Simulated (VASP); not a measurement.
# CeO2 in VASP: further runs

Aim: see how the results for CeO2 move with the level of theory and the settings. Levels: PBE, revPBE. Tasks: relaxation of the atoms, single point.

All numbers are computed with VASP 6.6.1; they aren't measurements. Logs are shortened: lines on timing, memory, paths and dates and some standing lists are left out, and cuts for length are marked.

## Step 1: The cell of the first run

The cell holds a slab with vacuum, 9 atoms: a = 3.864 Å, b = 3.864 Å, c = 24.887 Å, α = 90.00°, β = 90.00°, γ = 120.00°.

## Step 2: Relaxation of the atoms, PBE

File INCAR:

```
PREC = Accurate ; ENCUT = 520
EDIFF = 1E-7 ; ISMEAR = 0
SIGMA = 0.05 ; LREAL = F
LASPH = T ; NELM = 100
ALGO = Normal ; ISIF = 2
LWAVE = F ; LCHARG = F
LDIPOL = T ; IDIPOL = 3
DIPOL = 0.5 0.5 0.500 ; GGA = PE
IBRION = 2 ; NSW = 90
EDIFFG = -0.03 ; KPAR = 2
```

File KPOINTS:

```
regular mesh
0
Gamma
  9 9 1
```

File POSCAR:

```
CeO2
1.0
    3.8637242812      0.0000000000      0.0000000000
   -1.9318621406      3.3460833807      0.0000000000
    0.0000000000      0.0000000000     24.8867941631
O Ce
6 3
Selective dynamics
Direct
    0.0000000000      0.0000000000      0.3415466028  F F F
    0.3333333333      0.6666666667      0.4049279617  F F F
    0.6666666667      0.3333333333      0.4683093206  F F F
    0.0000000000      0.0000000000      0.5316906794  T T T
    0.3333333333      0.6666666667      0.5950720383  T T T
    0.6666666667      0.3333333333      0.6584533972  T T T
    0.6666666667      0.3333333333      0.3732372822  F F F
    0.3333333333      0.6666666667      0.5000000000  T T T
    0.0000000000      0.0000000000      0.6267627178  T T T
```

Potentials or basis: VASP PAW PBE potentials, release 64 (O, Ce).

Command:

```sh
cat potpaw_PBE.64/O/POTCAR potpaw_PBE.64/Ce/POTCAR > POTCAR
mpirun -np 2 vasp_std > vasp.out
```

OUTCAR:

```text
PREC = Accurate
   ENCUT = 520
   EDIFF = 1E-7
   ISMEAR = 0
   LREAL = F
   LASPH = T
   NELM = 100
   ISIF = 2
   GGA = PE
   IBRION = 2
   NSW = 90
   EDIFFG = -0.03

 ion  position               nearest neighbor table
   1  0.000  0.000  0.342-   7 2.37   7 2.37   7 2.37
   2  0.333  0.667  0.405-   8 2.37   7 2.37   7 2.37   7 2.37
   3  0.667  0.333  0.468-   8 2.37   8 2.37   8 2.37   7 2.37
   4  0.000  0.000  0.532-   8 2.37   8 2.37   8 2.37   9 2.37
   5  0.333  0.667  0.595-   8 2.37   9 2.37   9 2.37   9 2.37
   6  0.667  0.333  0.658-   9 2.37   9 2.37   9 2.37
   7  0.667  0.333  0.373-   1 2.37   1 2.37   1 2.37   2 2.37   2 2.37   2 2.37   3 2.37
   8  0.333  0.667  0.500-   2 2.37   5 2.37   3 2.37   4 2.37   3 2.37   4 2.37   4 2.37   3 2.37

   9  0.000  0.000  0.627-   6 2.37   6 2.37   6 2.37   5 2.37   5 2.37   5 2.37   4 2.37

  LATTYP: Found a hexagonal cell.
 ALAT       =     3.8637242812
 C/A-ratio  =     6.4411413320

  Lattice vectors:

 A1 = (   3.8637242812,   0.0000000000,   0.0000000000)
 A2 = (  -1.9318621406,   3.3460833807,   0.0000000000)
 A3 = (   0.0000000000,   0.0000000000,  24.8867941631)

Analysis of symmetry for initial positions (statically):
=====================================================================
 Subroutine PRICEL returns:
 Original cell was already a primitive cell.

 Routine SETGRP: Setting up the symmetry group for a
 hexagonal supercell.

 Subroutine GETGRP returns: Found 12 space group operations
 (whereof  6 operations were pure point group operations)
 out of a pool of 24 trial point group operations.

The static configuration has the point symmetry C_3v.
 The point group associated with its full space group is D_3d.

Analysis of symmetry for dynamics (positions and initial velocities):
=====================================================================
 Subroutine PRICEL returns:
 Original cell was already a primitive cell.

 Routine SETGRP: Setting up the symmetry group for a
 hexagonal supercell.

 Subroutine GETGRP returns: Found 12 space group operations
 (whereof  6 operations were pure point group operations)
 out of a pool of 24 trial point group operations.

The dynamic configuration has the point symmetry C_3v.
 The point group associated with its full space group is D_3d.

Analysis of constrained symmetry for selective dynamics:
=====================================================================
 Subroutine PRICEL returns:
 Original cell was already a primitive cell.

 Routine SETGRP: Setting up the symmetry group for a
 hexagonal supercell.

 Subroutine GETGRP returns: Found  6 space group operations
 (whereof  6 operations were pure point group operations)
 out of a pool of 24 trial point group operations.

The constrained configuration has the point symmetry C_3v.

 Subroutine INISYM returns: Found  6 space group operations
 (whereof  6 operations are pure point group operations),
 and found     1 'primitive' translations

----------------------------------------------------------------------------------------

                                     Primitive cell

  volume of cell :     321.7450

  direct lattice vectors                    reciprocal lattice vectors
     3.863724281  0.000000000  0.000000000     0.258817640  0.149428434  0.000000000
    -1.931862141  3.346083381  0.000000000     0.000000000  0.298856868  0.000000000
     0.000000000  0.000000000 24.886794163     0.000000000  0.000000000  0.040181953

  length of vectors
     3.863724281  3.863724281 24.886794163     0.298856868  0.298856868  0.040181953

  position of ions in fractional coordinates (direct lattice)
     0.000000000  0.000000000  0.341546603
     0.333333333  0.666666667  0.404927962
     0.666666667  0.333333333  0.468309321
     0.000000000  0.000000000  0.531690679
     0.333333333  0.666666667  0.595072038
     0.666666667  0.333333333  0.658453397
     0.666666667  0.333333333  0.373237282
     0.333333333  0.666666667  0.500000000
     0.000000000  0.000000000  0.626762718

  ion indices of the primitive-cell ions
   primitive index   ion index
                 1           1
                 2           2
                 3           3
                 4           4
                 5           5
                 6           6
                 7           7
                 8           8
                 9           9

----------------------------------------------------------------------------------------

 KPOINTS: regular mesh

Automatic generation of k-mesh.
 Grid dimensions read from file:
 generate k-points for:    9    9    1

 Generating k-lattice:

  Cartesian coordinates                     Fractional coordinates (reciprocal lattice)
     0.028757516  0.016603159  0.000000000     0.111111111 -0.000000000  0.000000000
     0.000000000  0.033206319  0.000000000     0.000000000  0.111111111  0.000000000
     0.000000000  0.000000000  0.040181953     0.000000000  0.000000000  1.000000000

  Length of vectors
     0.033206319  0.033206319  0.040181953

  Shift w.r.t. Gamma in fractional coordinates (k-lattice)
     0.000000000  0.000000000  0.000000000

 Subroutine IBZKPT returns following result:
 ===========================================

 Found     12 irreducible k-points:

 Following reciprocal coordinates:
            Coordinates               Weight
  0.000000  0.000000  0.000000      1.000000
  0.111111  0.000000  0.000000      6.000000
  0.222222  0.000000  0.000000      6.000000
  0.333333  0.000000  0.000000      6.000000
  0.444444  0.000000  0.000000      6.000000
  0.111111  0.111111  0.000000      6.000000
  0.222222  0.111111  0.000000     12.000000
  0.333333  0.111111  0.000000     12.000000
  0.444444  0.111111  0.000000      6.000000
  0.222222  0.222222  0.000000      6.000000
  0.333333  0.222222  0.000000     12.000000
  0.333333  0.333333  0.000000      2.000000
   k-points           NKPTS =     12   k-points in BZ     NKDIM =     12   number of bands    NBANDS=     43
   number of dos      NEDOS =    301   number of ions     NIONS =      9
   total plane-waves  NPLWV = 172800
   dimension x,y,z NGX =    30 NGY =   30 NGZ =  192
   dimension x,y,z NGXF=    60 NGYF=   60 NGZF=  384
   ions per type =               6   3
   NGX,Y,Z   is equivalent  to a cutoff of  12.91, 12.91, 12.83 a.u.
   NGXF,Y,Z  is equivalent  to a cutoff of  25.82, 25.82, 25.65 a.u.
 SYSTEM =  unknown system
   PREC   = accura    normal or accurate (medium, high low for compatibility)
   ISTART =      0    job   : 0-new  1-cont  2-samecut
   ICHARG =      2    charge: 1-file 2-atom 10-const
   ISPIN  =      1    spin polarized calculation?
   LNONCOLLINEAR =      F non collinear calculations
   LSORBIT =      F    spin-orbit coupling
   LASPH  =      T    aspherical Exc in radial PAW
   ENCUT  =  520.0 eV  38.22 Ry    6.18 a.u.   7.18  7.18 46.27*2*pi/ulx,y,z
   NELM   =    100;   NELMIN=  2; NELMDL= -5     # of ELM steps
   EDIFF  = 0.1E-06   stopping-criterion for ELM
   LREAL  =      F    real-space projection
   EDIFFG = -.3E-01   stopping-criterion for IOM
   NSW    =     90    number of steps for IOM
   IBRION =      2    ionic relax: 0-MD 1-quasi-New 2-CG
   NFREE  =      1    steps in history (QN), initial steepest desc. (CG)
   ISIF   =      2    stress and relaxation
   ISYM   =      2    0-nonsym 1-usesym 2-fastsym
   POTIM  = 0.5000    time-step for ionic-motion
   TEBEG  =    0.0;   TEEND  =   0.0 temperature during run
   PSTRESS=    0.0 pullay stress
   NELECT =      72.0000    total number of electrons
   NUPDOWN=      -1.0000    fix difference up-down
   EMIN   =  10.00;   EMAX   =-10.00  energy-range for DOS
   EFERMI =   0.00;   METHOD = LEGACY
   ISMEAR =     0;   SIGMA  =   0.05  broadening in eV -4-tet -1-fermi 0-gaus
   EFERMI_NEDOS =   21; number of points for ismear=-14 and -15
   IALGO  =     38    algorithm
   IMIX   =      4    mixing-type and parameters
     AMIX     =   0.40;   BMIX     =  1.00
     AMIX_MAG =   1.60;   BMIX_MAG =  1.00
  volume/ion in A,a.u.               =      35.75       241.25
  Fermi-wavevector in a.u.,A,eV,Ry     =   0.993913  1.878223 13.440693  0.987863
  Thomas-Fermi vector in A             =   2.125828
   LORBIT       =      0    0 simple, 1 ext, 2 COOP (PROOUT), +10 PAW based schemes
   GGA     = PE    functional components
   LHFCALC =     F    Hartree Fock is set to
   AEXX    =    0.0000 exact exchange contribution
   IVDW    =     0    specifies the selected vdW correction
   LEPSILON=     F    determine dielectric tensor
   LRPA    =     F    only Hartree local field effects (RPA)
 conjugate gradient relaxation of ions
 non-spin polarized calculation
 Gauss-broadening in eV      SIGMA  =   0.05
  energy-cutoff  :      520.00
  volume of cell :      321.75
 maximum number of plane-waves:      8721
 NGX is ok and might be reduce to    30

--------------------------------------- Ionic step        1  -------------------------------------------

 number of electron      71.9999993 magnetization

 Free energy of the ion-electron system (eV)
  ---------------------------------------------------
  ext. energy  EPLUGINS =         0.00000000
  ---------------------------------------------------
  free energy    TOTEN  =       -77.60285893 eV

  energy without entropy =      -77.60285893  energy(sigma->0) =      -77.60285893

------------------------ aborting loop EDIFF was not reached (unconverged)  ----------------------------

  FORCE on cell =-STRESS in cart. coord.  units (eV):
  Direction    XX          YY          ZZ          XY          YZ          ZX
  --------------------------------------------------------------------------------------
  -------------------------------------------------------------------------------------
  Total       -6.3845898     -6.3845898     -1.2724012      0.0000000      0.0000000      0.0000000
  in kB      -31.7930170    -31.7930170     -6.3361117      0.0000000      0.0000000      0.0000000
  external PRESSURE =     -23.3073819 kB  Pullay stress =       0.0000000 kB
[... 67 lines left out ...]
  FREE ENERGIE OF THE ION-ELECTRON SYSTEM (eV)
  ---------------------------------------------------
  free  energy   TOTEN  =       -77.6051996968 eV

  energy  without entropy=      -77.6051996968  energy(sigma->0) =      -77.60519970

 dipolmoment           0.000000      0.000000      0.000049 electrons x Angstroem

--------------------------------------- Ionic step        3  -------------------------------------------

 number of electron      71.9999985 magnetization

------------------------ aborting loop because EDIFF is reached ----------------------------------------
[... 32 lines left out ...]
  FREE ENERGIE OF THE ION-ELECTRON SYSTEM (eV)
  ---------------------------------------------------
  free  energy   TOTEN  =       -77.6064022719 eV

  energy  without entropy=      -77.6064022719  energy(sigma->0) =      -77.60640227

 vacuum level on the upper side and lower side of the slab       (xc-potential included)        -0.164        -0.122

[... ionic steps 4 to 8 ...]

--------------------------------------- Ionic step        9  -------------------------------------------

 number of electron      71.9999987 magnetization

------------------------ aborting loop because EDIFF is reached ----------------------------------------
[... 81 lines left out ...]
--------------------------------------- Ionic step       11  -------------------------------------------

 number of electron      71.9999992 magnetization

 dipolmoment           0.000000      0.000000     -0.005188 electrons x Angstroem

 Free energy of the ion-electron system (eV)
  ---------------------------------------------------
  ext. energy  EPLUGINS =         0.00000000
  ---------------------------------------------------
  free energy    TOTEN  =       -77.60808685 eV

  energy without entropy =      -77.60808685  energy(sigma->0) =      -77.60808685

 E-fermi :  -1.7251     XC(G=0):  -4.7916

 val. band max:       -2.0043295527   @ k =   0.3333   0.0000   0.0000
 cond. band min:      -0.1926777254   @ k =   0.0000   0.0000   0.0000
 fundamental gap:      1.8116518274
 Fermi energy:        -1.7251228152

 k-point     1 :       0.0000    0.0000    0.0000
  band No.  band energies     occupation
      1     -34.5400      2.00000
      2     -34.4847      2.00000
      3     -34.3975      2.00000
      4     -20.1009      2.00000
      5     -19.2871      2.00000
      6     -18.0303      2.00000
[... 541 lines left out ...]
     42      -0.0223      0.00000
     43      -0.0208      0.00000

------------------------ aborting loop because EDIFF is reached ----------------------------------------

 vacuum level on the upper side and lower side of the slab       (xc-potential included)        -0.041         0.030

  FORCE on cell =-STRESS in cart. coord.  units (eV):
  Direction    XX          YY          ZZ          XY          YZ          ZX
  --------------------------------------------------------------------------------------
  -------------------------------------------------------------------------------------
  Total       -6.0223759     -6.0223759     -0.8149330      0.0000000      0.0000000     -0.0000000
  in kB      -29.9893186    -29.9893186     -4.0580804      0.0000000      0.0000000     -0.0000000
  external PRESSURE =     -21.3455726 kB  Pullay stress =       0.0000000 kB
[... 24 lines left out ...]
  FREE ENERGIE OF THE ION-ELECTRON SYSTEM (eV)
  ---------------------------------------------------
  free  energy   TOTEN  =       -77.6080868530 eV

  energy  without entropy=      -77.6080868530  energy(sigma->0) =      -77.60808685

 reached required accuracy - stopping structural energy minimisation

 vacuum level on the upper side and lower side of the slab         4.313         4.386
```

It took 55 min on 2 MPI ranks of Intel Xeon Platinum 8488C (Sapphire Rapids), shared host; peak memory 0.51 GiB.

Results:

| Quantity | Value |
| --- | --- |
| Free energy | -77.6081 eV |
| Energy gained by relaxing | 0.6 meV/atom |
| Ionic steps | 11 |
| Band gap on the k mesh | 1.81 eV (least direct gap 1.87 eV) |

The path:
| step | energy change (eV) | largest force on free atoms (eV/Å) | pressure (GPa) |
| --- | --- | --- | --- |
| 1 | 0.0000 | 0.1977 | -2.33 |
| 2 | -0.0023 | 0.1008 | -2.31 |
| 3 | -0.0035 | 0.1676 | -2.28 |
| 4 | -0.0043 | 0.0807 | -2.24 |
| 5 | -0.0044 | 0.0505 | -2.25 |
| 6 | -0.0046 | 0.0318 | -2.23 |
| 7 | -0.0046 | 0.0472 | -2.21 |
| 8 | -0.0047 | 0.0469 | -2.21 |
| 9 | -0.0049 | 0.0454 | -2.18 |
| 10 | -0.0051 | 0.0432 | -2.14 |
| 11 | -0.0052 | 0.0259 | -2.13 |

Final structure:
```
O Ce
1.0
     3.86372    0.00000    0.00000
    -1.93186    3.34608    0.00000
     0.00000    0.00000   24.88679
O Ce
6 3
Direct
  0.00000 0.00000 0.34155
  0.33333 0.66667 0.40493
  0.66667 0.33333 0.46831
  0.00000 0.00000 0.53226
  0.33333 0.66667 0.59422
  0.66667 0.33333 0.65690
  0.66667 0.33333 0.37324
  0.33333 0.66667 0.50003
  0.00000 0.00000 0.62606
```

Caveat: spin-orbit coupling is left out, which moves the levels of the heavy elements.

## Step 3: Single point, revPBE

File INCAR:

```
PREC = Accurate
ENCUT = 520
EDIFF = 1E-6
ISMEAR = 0
SIGMA = 0.05
LREAL = F
LASPH = T
NELM = 200
ALGO = Normal
ISIF = 2
LWAVE = F
LCHARG = F
LDIPOL = T
IDIPOL = 3
DIPOL = 0.5 0.5 0.500
GGA = RE
NBANDS = 46
GGA_COMPAT = F
LMAXMIX = 6
NELMDL = -8
```

File KPOINTS:

```
Automatic mesh
0
Gamma
  9 9 1
```

File POSCAR:

```
CeO2
1.0
    3.8637242812      0.0000000000      0.0000000000
   -1.9318621406      3.3460833807      0.0000000000
    0.0000000000      0.0000000000     24.8867941631
O Ce
6 3
Direct
    0.0000000000      0.0000000000      0.3415466028
    0.3333333333      0.6666666667      0.4049279617
    0.6666666667      0.3333333333      0.4683093206
    0.0000000000      0.0000000000      0.5321847471
    0.3333333333      0.6666666667      0.5937929389
    0.6666666667      0.3333333333      0.6564995937
    0.6666666667      0.3333333333      0.3732372822
    0.3333333333      0.6666666667      0.4999309762
    0.0000000000      0.0000000000      0.6256818150
```

Potentials or basis: VASP PAW PBE potentials, release 64 (O, Ce).

Command:

```sh
cat potpaw_PBE.64/O/POTCAR potpaw_PBE.64/Ce/POTCAR > POTCAR
mpirun -np 1 vasp_std > vasp.out
```

OUTCAR:

```text
PREC = Accurate
   ENCUT = 520
   EDIFF = 1E-6
   ISMEAR = 0
   LREAL = F
   LASPH = T
   NELM = 200
   ISIF = 2
   GGA = RE
   NELMDL = -8

 ion  position               nearest neighbor table
   1  0.000  0.000  0.342-   7 2.37   7 2.37   7 2.37
   2  0.333  0.667  0.405-   8 2.36   7 2.37   7 2.37   7 2.37
   3  0.667  0.333  0.468-   8 2.37   8 2.37   8 2.37   7 2.37
   4  0.000  0.000  0.532-   9 2.33   8 2.37   8 2.37   8 2.37
   5  0.333  0.667  0.594-   8 2.34   9 2.37   9 2.37   9 2.37
   6  0.667  0.333  0.656-   9 2.36   9 2.36   9 2.36
[... 800 lines left out ...]
  external PRESSURE =     -10.6166069 kB  Pullay stress =       0.0000000 kB

 VOLUME and BASIS-vectors are now :
 -----------------------------------------------------------------------------
  energy-cutoff  :      520.00
  volume of cell :      321.75
      direct lattice vectors                 reciprocal lattice vectors
     3.863724281  0.000000000  0.000000000     0.258817640  0.149428434  0.000000000
    -1.931862141  3.346083381  0.000000000     0.000000000  0.298856868  0.000000000
     0.000000000  0.000000000 24.886794163     0.000000000  0.000000000  0.040181953

 POSITION                                       TOTAL-FORCE (eV/Angst)
 -----------------------------------------------------------------------------------
      0.00000      0.00000      8.50000        -0.000000     -0.000000     -0.004827
     -0.00000      2.23072     10.07736        -0.000000      0.000000      0.050222
      1.93186      1.11536     11.65472         0.000000     -0.000000     -0.196795
      0.00000      0.00000     13.24437        -0.000000     -0.000000     -0.005671
     -0.00000      2.23072     14.77760        -0.000000     -0.000000      0.010794
      1.93186      1.11536     16.33817        -0.000000     -0.000000      0.135407
      1.93186      1.11536      9.28868         0.000000     -0.000000     -0.099294
     -0.00000      2.23072     12.44168         0.000000      0.000000      0.002225
      0.00000      0.00000     15.57121        -0.000000     -0.000000      0.107939
 -----------------------------------------------------------------------------------
    total drift:                               -0.000000     -0.000000     -0.000234

  FREE ENERGIE OF THE ION-ELECTRON SYSTEM (eV)
  ---------------------------------------------------
  free  energy   TOTEN  =       -74.5250682781 eV

  energy  without entropy=      -74.5250682781  energy(sigma->0) =      -74.52506828

 vacuum level on the upper side and lower side of the slab         4.077         4.142
```

OSZICAR:

```text
N       E                     dE             d eps       ncg     rms          rms(c)
DAV:   1     0.108262923056E+04    0.10826E+04   -0.30251E+04  1104   0.157E+03
DAV:   2     0.356145692442E+03   -0.72648E+03   -0.66021E+03  1352   0.376E+02
DAV:   3    -0.326543198384E+02   -0.38880E+03   -0.37890E+03  1670   0.246E+02
[... 52 lines left out ...]
DAV:  56    -0.745250640407E+02   -0.22440E-05   -0.11787E-06   944   0.846E-03    0.800E-03
DAV:  57    -0.745250652639E+02   -0.12232E-05   -0.13548E-06   864   0.801E-03    0.726E-03
DAV:  58    -0.745250664280E+02   -0.11641E-05   -0.82303E-07  1056   0.710E-03    0.563E-03
DAV:  59    -0.745250680222E+02   -0.15942E-05   -0.13325E-06  1168   0.795E-03    0.486E-03
DAV:  60    -0.745250682781E+02   -0.25585E-06   -0.29769E-07   816   0.489E-03
   1 F= -.74525068E+02 E0= -.74525068E+02  d E =-.146135E-12
```

Run time: 18 min. Hardware: 1 thread of Intel Xeon 8481C, shared host; peak memory 0.53 GiB.

Results:

* Free energy: -74.5251 eV
* Largest force: 0.197 eV/Å
* Band gap on the k mesh: 1.82 eV (least direct gap 1.87 eV)

Forces in eV/Å, atoms in the order of the input:
```
O    0.000  0.000 -0.005
O    0.000  0.000  0.050
O    0.000  0.000 -0.197
O    0.000  0.000 -0.006
O    0.000  0.000  0.011
O    0.000  0.000  0.135
Ce   0.000  0.000 -0.099
Ce   0.000  0.000  0.002
Ce   0.000  0.000  0.108
```

Caveat: the PAW data sets were made with another functional, which shifts forces and pressure a little; spin-orbit coupling is left out, which moves the levels of the heavy elements.
